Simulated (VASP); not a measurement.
# K (P1) in VASP: a series of runs

K is run at these levels: r2SCAN; tasks: single point.

Everything below comes from runs of VASP 6.6.1. Logs are shortened: lines on timing, memory, paths and dates and some standing lists are left out, and cuts for length are marked.

## Step 1: The cell of the first run

The typed cell holds 4 atoms: a = 9.345 Å, b = 9.345 Å, c = 4.672 Å, α = 109.47°, β = 109.47°, γ = 109.47°.

## Step 2: Single point, r2SCAN

Input file POSCAR:

```
K
1.0
   -5.3951170334      5.3951170334      5.3951170334
    5.3951170334     -5.3951170334      5.3951170334
    2.6975585167      2.6975585167     -2.6975585167
K
4
Direct
    0.0063259054     -0.0080006605     -0.0120944550
    0.0195618555      0.5094375123      0.0738610483
    0.4982454474     -0.0089324290     -0.0136682855
    0.4758667855      0.5074956638     -0.0480981225
```

Input file INCAR.step1:

```
PREC = Accurate
ENCUT = 520
ISMEAR = -1
SIGMA = 0.08
LREAL = F
LASPH = T
NELM = 100
NBANDS = 26
GGA = PE
ALGO = Normal
EDIFF = 1E-4
LWAVE = T
LCHARG = F
```

Input file INCAR.step2:

```
PREC = Accurate
ENCUT = 520
EDIFF = 1E-7
ISMEAR = -1
SIGMA = 0.08
LREAL = F
LASPH = T
NELM = 100
ALGO = Normal
ISIF = 2
LWAVE = F
LCHARG = T
METAGGA = R2SCAN
LMIXTAU = T
LELF = T
LVHAR = T
NBANDS = 26
ISTART = 1
```

Input file KPOINTS:

```
Automatic mesh
0
Gamma
  3 3 5
```

Potentials or basis: VASP PAW PBE potentials, release 64 (K_sv).

The run is started by

```console
$ cat potpaw_PBE.64/K_sv/POTCAR > POTCAR
$ cp INCAR.step1 INCAR
$ mpirun -np 1 vasp_std > vasp.out
$ cp INCAR.step2 INCAR
$ mpirun -np 1 vasp_std > vasp.out
```

OUTCAR:

```text
PREC = Accurate
   ENCUT = 520
   EDIFF = 1E-7
   ISMEAR = -1
   LREAL = F
   LASPH = T
   NELM = 100
   ISIF = 2
   METAGGA = R2SCAN
   ISTART = 1

 ion  position               nearest neighbor table
   1  0.006  0.992  0.988-
   2  0.020  0.509  0.074-
   3  0.498  0.991  0.986-
   4  0.476  0.507  0.952-

  LATTYP: Found a trigonal (rhomboedric) cell.
 ALAT       =     8.9467894499
 COS(alpha) =    -0.4545454545

  Lattice vectors:

 A1 = (  -2.6975585167,  -2.6975585167,  -8.0926755501)
 A2 = (  -2.6975585167,   8.0926755501,   2.6975585167)
 A3 = (   8.0926755501,  -2.6975585167,   2.6975585167)

Analysis of symmetry for initial positions (statically):
=====================================================================
 Subroutine PRICEL returns:
 Original cell was already a primitive cell.

 Routine SETGRP: Setting up the symmetry group for a
 trigonal (rhombohedral) supercell.

 Subroutine GETGRP returns: Found  1 space group operations
 (whereof  1 operations were pure point group operations)
 out of a pool of 12 trial point group operations.

The static configuration has the point symmetry C_1 .

Analysis of symmetry for dynamics (positions and initial velocities):
=====================================================================
 Subroutine PRICEL returns:
 Original cell was already a primitive cell.

 Routine SETGRP: Setting up the symmetry group for a
 trigonal (rhombohedral) supercell.

 Subroutine GETGRP returns: Found  1 space group operations
 (whereof  1 operations were pure point group operations)
 out of a pool of 12 trial point group operations.

The dynamic configuration has the point symmetry C_1 .

 Subroutine INISYM returns: Found  1 space group operations
 (whereof  1 operations are pure point group operations),
 and found     1 'primitive' translations

----------------------------------------------------------------------------------------

                                     Primitive cell

  volume of cell :     314.0744

  direct lattice vectors                    reciprocal lattice vectors
    -5.395117033  5.395117033  5.395117033     0.000000000  0.092676396  0.092676396
     5.395117033 -5.395117033  5.395117033     0.092676396  0.000000000  0.092676396
     2.697558517  2.697558517 -2.697558517     0.185352791  0.185352791  0.000000000

  length of vectors
     9.344616815  9.344616815  4.672308407     0.131064215  0.131064215  0.262128431

  position of ions in fractional coordinates (direct lattice)
     0.006325905  0.991999339  0.987905545
     0.019561856  0.509437512  0.073861048
     0.498245447  0.991067571  0.986331714
     0.475866786  0.507495664  0.951901877

  ion indices of the primitive-cell ions
   primitive index   ion index
                 1           1
                 2           2
                 3           3
                 4           4

----------------------------------------------------------------------------------------

 KPOINTS: Automatic mesh

Automatic generation of k-mesh.
 Grid dimensions read from file:
 generate k-points for:    3    3    5

 Generating k-lattice:

  Cartesian coordinates                     Fractional coordinates (reciprocal lattice)
     0.000000000  0.030892132  0.030892132     0.333333333  0.000000000  0.000000000
     0.030892132  0.000000000  0.030892132     0.000000000  0.333333333  0.000000000
     0.037070558  0.037070558  0.000000000     0.000000000  0.000000000  0.200000000

  Length of vectors
     0.043688072  0.043688072  0.052425686

  Shift w.r.t. Gamma in fractional coordinates (k-lattice)
     0.000000000  0.000000000  0.000000000

 -----------------------------------------------------------------------------
|                                                                             |
|           W    W    AA    RRRRR   N    N  II  N    N   GGGG   !!!           |
|           W    W   A  A   R    R  NN   N  II  NN   N  G    G  !!!           |
|           W    W  A    A  R    R  N N  N  II  N N  N  G       !!!           |
|           W WW W  AAAAAA  RRRRR   N  N N  II  N  N N  G  GGG   !            |
|           WW  WW  A    A  R   R   N   NN  II  N   NN  G    G                |
|           W    W  A    A  R    R  N    N  II  N    N   GGGG   !!!           |
|                                                                             |
|     Your reciprocal lattice and k-lattice belong to different lattice       |
|     classes:                                                                |
|                                                                             |
|        The reciprocal lattice is rhombohedral (trigonal),                   |
|        whereas your k-lattice is base-centered monoclinic.                  |
|                                                                             |
|     Results are often still useful ...                                      |
|                                                                             |
 -----------------------------------------------------------------------------

 WARNING: IBZKPT: internal override: KBLOWUP is changed to .FALSE.
      ... skipping the blow-up phase ...

 Subroutine IBZKPT returns following result:
 ===========================================

 Found     23 irreducible k-points:

 Following reciprocal coordinates:
            Coordinates               Weight
  0.000000  0.000000  0.000000      1.000000
  0.333333  0.000000  0.000000      2.000000
  0.000000  0.333333  0.000000      2.000000
  0.333333  0.333333  0.000000      2.000000
 -0.333333  0.333333  0.000000      2.000000
  0.000000  0.000000  0.200000      2.000000
[... 15 lines left out ...]
  0.333333 -0.333333  0.400000      2.000000
 -0.333333 -0.333333  0.400000      2.000000
   k-points           NKPTS =     23   k-points in BZ     NKDIM =     23   number of bands    NBANDS=     26
   number of dos      NEDOS =    301   number of ions     NIONS =      4
   total plane-waves  NPLWV = 176400
   dimension x,y,z NGX =    70 NGY =   70 NGZ =   36
   dimension x,y,z NGXF=   140 NGYF=  140 NGZF=   72
   ions per type =               4
   NGX,Y,Z   is equivalent  to a cutoff of  12.45, 12.45, 12.81 a.u.
   NGXF,Y,Z  is equivalent  to a cutoff of  24.91, 24.91, 25.62 a.u.
 SYSTEM =  unknown system
   PREC   = accura    normal or accurate (medium, high low for compatibility)
   ISTART =      1    job   : 0-new  1-cont  2-samecut
   ICHARG =      0    charge: 1-file 2-atom 10-const
   ISPIN  =      1    spin polarized calculation?
   LNONCOLLINEAR =      F non collinear calculations
   LSORBIT =      F    spin-orbit coupling
   LASPH  =      T    aspherical Exc in radial PAW
   ENCUT  =  520.0 eV  38.22 Ry    6.18 a.u.  17.37 17.37  8.69*2*pi/ulx,y,z
   NELM   =    100;   NELMIN=  2; NELMDL=  0     # of ELM steps
   EDIFF  = 0.1E-06   stopping-criterion for ELM
   LREAL  =      F    real-space projection
   EDIFFG = 0.1E-05   stopping-criterion for IOM
   NSW    =      0    number of steps for IOM
   IBRION =     -1    ionic relax: 0-MD 1-quasi-New 2-CG
   NFREE  =      0    steps in history (QN), initial steepest desc. (CG)
   ISIF   =      2    stress and relaxation
   ISYM   =      2    0-nonsym 1-usesym 2-fastsym
   POTIM  = 0.5000    time-step for ionic-motion
   TEBEG  =    0.0;   TEEND  =   0.0 temperature during run
   PSTRESS=    0.0 pullay stress
   NELECT =      36.0000    total number of electrons
   NUPDOWN=      -1.0000    fix difference up-down
   EMIN   =  10.00;   EMAX   =-10.00  energy-range for DOS
   EFERMI =   0.00;   METHOD = LEGACY
   ISMEAR =    -1;   SIGMA  =   0.08  broadening in eV -4-tet -1-fermi 0-gaus
   EFERMI_NEDOS =   21; number of points for ismear=-14 and -15
   IALGO  =     38    algorithm
   IMIX   =      4    mixing-type and parameters
     AMIX     =   0.40;   BMIX     =  1.00
     AMIX_MAG =   1.60;   BMIX_MAG =  1.00
  volume/ion in A,a.u.               =      78.52       529.87
  Fermi-wavevector in a.u.,A,eV,Ry     =   0.795240  1.502785  8.604411  0.632406
  Thomas-Fermi vector in A             =   1.901529
   LORBIT       =      0    0 simple, 1 ext, 2 COOP (PROOUT), +10 PAW based schemes
   METAGGA = R2SCAN    functional components
   LHFCALC =     F    Hartree Fock is set to
   AEXX    =    0.0000 exact exchange contribution
   IVDW    =     0    specifies the selected vdW correction
   LEPSILON=     F    determine dielectric tensor
   LRPA    =     F    only Hartree local field effects (RPA)
 non-spin polarized calculation
  energy-cutoff  :      520.00
  volume of cell :      314.07
 maximum number of plane-waves:      8513
 NGX is ok and might be reduce to    70
   NGX = 35   NGY = 35   NGZ = 17

 number of electron      36.0000001 magnetization

 Free energy of the ion-electron system (eV)
  ---------------------------------------------------
  ext. energy  EPLUGINS =         0.00000000
  ---------------------------------------------------
  free energy    TOTEN  =       -24.02895791 eV

  energy without entropy =      -23.94981116  energy(sigma->0) =      -23.98938453

 E-fermi :  -0.2047     XC(G=0):  -5.7406

 val. band max:       -0.2098207089   @ k =   0.3333   0.3333   0.2000
 cond. band min:      -0.1799319258   @ k =   0.0000   0.0000   0.2000
 fundamental gap:      0.0298887831
 Fermi energy:        -0.2047373253

 k-point     1 :       0.0000    0.0000    0.0000
  band No.  band energies     occupation
      1     -33.9099      2.00000
      2     -33.9033      2.00000
      3     -33.9017      2.00000
      4     -33.8989      2.00000
      5     -16.6438      2.00000
      6     -16.6386      2.00000
[... 18 lines left out ...]
     25       3.2581      0.00000
     26       3.3123      0.00000

 k-point     2 :       0.3333    0.0000    0.0000
  band No.  band energies     occupation
      1     -33.9097      2.00000
      2     -33.9030      2.00000
      3     -33.9020      2.00000
      4     -33.8990      2.00000
      5     -16.6382      2.00000
      6     -16.6289      2.00000
[... 18 lines left out ...]
     25       2.8086      0.00000
     26       3.4736      0.00000

 k-point     3 :       0.0000    0.3333    0.0000
  band No.  band energies     occupation
      1     -33.9097      2.00000
      2     -33.9030      2.00000
      3     -33.9020      2.00000
      4     -33.8990      2.00000
      5     -16.6350      2.00000
      6     -16.6321      2.00000
[... 18 lines left out ...]
     25       2.7691      0.00000
     26       3.5187      0.00000

 k-point     4 :       0.3333    0.3333    0.0000
  band No.  band energies     occupation
      1     -33.9097      2.00000
      2     -33.9030      2.00000
      3     -33.9021      2.00000
      4     -33.8991      2.00000
      5     -16.6314      2.00000
      6     -16.6230      2.00000
[... 18 lines left out ...]
     25       3.0106      0.00000
     26       3.1234      0.00000

 k-point     5 :      -0.3333    0.3333    0.0000
  band No.  band energies     occupation
      1     -33.9097      2.00000
      2     -33.9033      2.00000
      3     -33.9017      2.00000
      4     -33.8991      2.00000
      5     -16.6375      2.00000
      6     -16.6300      2.00000
[... 18 lines left out ...]
     25       2.8098      0.00000
     26       3.4741      0.00000

 k-point     6 :       0.0000    0.0000    0.2000
  band No.  band energies     occupation
      1     -33.9093      2.00000
      2     -33.9024      2.00000
      3     -33.9016      2.00000
      4     -33.8985      2.00000
      5     -16.6370      2.00000
      6     -16.6311      2.00000
[... 398 lines left out ...]
 k-point    20 :      -0.3333    0.3333    0.4000
  band No.  band energies     occupation
      1     -33.9084      2.00000
      2     -33.9017      2.00000
      3     -33.9008      2.00000
      4     -33.8979      2.00000
      5     -16.6333      2.00000
      6     -16.6295      2.00000
[... 18 lines left out ...]
     25       2.3324      0.00000
     26       3.1534      0.00000

 k-point    21 :       0.0000   -0.3333    0.4000
  band No.  band energies     occupation
      1     -33.9084      2.00000
      2     -33.9014      2.00000
      3     -33.9010      2.00000
      4     -33.8979      2.00000
      5     -16.6311      2.00000
      6     -16.6298      2.00000
[... 18 lines left out ...]
     25       2.2763      0.00000
     26       2.6066      0.00000

 k-point    22 :       0.3333   -0.3333    0.4000
  band No.  band energies     occupation
      1     -33.9084      2.00000
      2     -33.9017      2.00000
      3     -33.9008      2.00000
      4     -33.8979      2.00000
      5     -16.6324      2.00000
      6     -16.6307      2.00000
[... 18 lines left out ...]
     25       2.3112      0.00000
     26       3.1817      0.00000

 k-point    23 :      -0.3333   -0.3333    0.4000
  band No.  band energies     occupation
      1     -33.9084      2.00000
      2     -33.9018      2.00000
      3     -33.9006      2.00000
      4     -33.8979      2.00000
      5     -16.6327      2.00000
      6     -16.6285      2.00000
[... 18 lines left out ...]
     25       2.1417      0.00000
     26       2.2142      0.00000

------------------------ aborting loop because EDIFF is reached ----------------------------------------

  FORCE on cell =-STRESS in cart. coord.  units (eV):
  Direction    XX          YY          ZZ          XY          YZ          ZX
  --------------------------------------------------------------------------------------
  -------------------------------------------------------------------------------------
  Total       -0.0358560     -0.0086883     -0.2684823      0.0096522     -0.0263486      0.0025740
  in kB       -0.1829109     -0.0443213     -1.3695998      0.0492384     -0.1344112      0.0131307
  external PRESSURE =      -0.5322773 kB  Pullay stress =       0.0000000 kB

 VOLUME and BASIS-vectors are now :
 -----------------------------------------------------------------------------
  energy-cutoff  :      520.00
  volume of cell :      314.07
      direct lattice vectors                 reciprocal lattice vectors
    -5.395117033  5.395117033  5.395117033     0.000000000  0.092676396  0.092676396
     5.395117033 -5.395117033  5.395117033     0.092676396  0.000000000  0.092676396
     2.697558517  2.697558517 -2.697558517     0.185352791  0.185352791  0.000000000

 POSITION                                       TOTAL-FORCE (eV/Angst)
 -----------------------------------------------------------------------------------
      7.98276     -2.65289      2.72115         0.000946     -0.026677     -0.028465
      2.84218     -2.44369      2.65477        -0.012765     -0.101330     -0.078089
      5.31952      0.00185      5.37433         0.080046      0.011148      0.101349
      2.73845      2.39717      2.73754        -0.068228      0.116859      0.005205
 -----------------------------------------------------------------------------------
    total drift:                                0.000066      0.000191      0.000156

  FREE ENERGIE OF THE ION-ELECTRON SYSTEM (eV)
  ---------------------------------------------------
  free  energy   TOTEN  =       -24.0289579117 eV

  energy  without entropy=      -23.9498111576  energy(sigma->0) =      -23.98938453
```

Wall time 10 min (1 thread of AMD EPYC 9R45 (Zen 5), shared host); peak memory 0.45 GiB.

What came out:

```yaml
Free_energy: -24.0290 eV
Pressure: -0.1 GPa
Largest_force: 0.135 eV/Å
Band_gap_on_the_k_mesh: zero (band 18 reaches 0.74 eV, above the bottom of band 19 at -1.32 eV)
```

Forces on the atoms (eV/Å):
```
K    0.001 -0.027 -0.028
K   -0.013 -0.101 -0.078
K    0.080  0.011  0.101
K   -0.068  0.117  0.005
```

Stress tensor (GPa, compression positive):
```
-0.02  0.00  0.00
 0.00  0.00 -0.01
 0.00 -0.01 -0.14
```

Levels at points of the mesh, in eV from the Fermi level:
```
           k point  band 16  band 17  band 18  band 19  band 20  band 21
(0.00, 0.00, 0.00)   -16.37    -2.21     0.50     0.54     0.55     0.63
```

Caveat: the PAW data sets were made with another functional, which shifts forces and pressure a little.

## Step 3: Single point, r2SCAN

Input file POSCAR:

```
K
1.0
   -5.3951170334      5.3951170334      5.3951170334
    5.3951170334     -5.3951170334      5.3951170334
    2.6975585167      2.6975585167     -2.6975585167
K
4
Direct
    0.0115375625     -0.0165469997     -0.0252103892
    0.0354074803      0.5170139930      0.1429279467
    0.4987931649     -0.0141547439     -0.0236198769
    0.4542618788      0.5136876518     -0.0940976807
```

Input file INCAR.step1:

```
  PREC = Accurate
  ENCUT = 520
  ISMEAR = -1
  SIGMA = 0.08
  LREAL = F
  LASPH = T
  NELM = 100
  NBANDS = 26
  GGA = PE
  ALGO = Normal
  EDIFF = 1E-4
  LWAVE = T
  LCHARG = F
```

Input file INCAR.step2:

```
  PREC = Accurate
  ENCUT = 520
  EDIFF = 1E-7
  ISMEAR = -1
  SIGMA = 0.08
  LREAL = F
  LASPH = T
  NELM = 100
  ALGO = Normal
  ISIF = 2
  LWAVE = F
  LCHARG = F
  METAGGA = R2SCAN
  LMIXTAU = T
  NBANDS = 26
  ISTART = 1
```

Input file KPOINTS:

```
regular mesh
0
Gamma
  3 3 5
```

Potentials or basis: VASP PAW PBE potentials, release 64 (K_sv).

The run is started by

```console
$ cat potpaw_PBE.64/K_sv/POTCAR > POTCAR
$ cp INCAR.step1 INCAR
$ mpirun -np 1 vasp_std > vasp.out
$ cp INCAR.step2 INCAR
$ mpirun -np 1 vasp_std > vasp.out
```

Wall time 9.3 min (1 thread of AMD EPYC 9R45 (Zen 5), shared host); peak memory 0.46 GiB.

The run converged. Its results:

```yaml
Free_energy: -23.9358 eV
Pressure: 0.0 GPa
Largest_force: 0.282 eV/Å
Band_gap_on_the_k_mesh: zero (band 18 reaches 0.70 eV, above the bottom of band 19 at -1.26 eV)
```

Forces in eV/Å, atoms in the order of the input:
```
K    0.008 -0.048 -0.051
K   -0.030 -0.222 -0.144
K    0.150  0.019  0.195
K   -0.127  0.251 -0.001
```

Stress tensor (GPa, compression positive):
```
 0.06 -0.02  0.05
-0.02  0.14  0.00
 0.05  0.00 -0.07
```

Levels at points of the mesh, in eV from the Fermi level:
| k point | band 14 | band 15 | band 16 | band 17 | band 18 | band 19 | band 20 | band 21 | band 22 | band 23 |
| --- | --- | --- | --- | --- | --- | --- | --- | --- | --- | --- |
| (0.00, 0.00, 0.00) | -16.39 | -16.39 | -16.38 | -2.22 | 0.43 | 0.50 | 0.53 | 0.65 | 0.70 | 0.77 |

Caveat: the PAW data sets were made with another functional, which shifts forces and pressure a little.

[end of part 1 of 2]
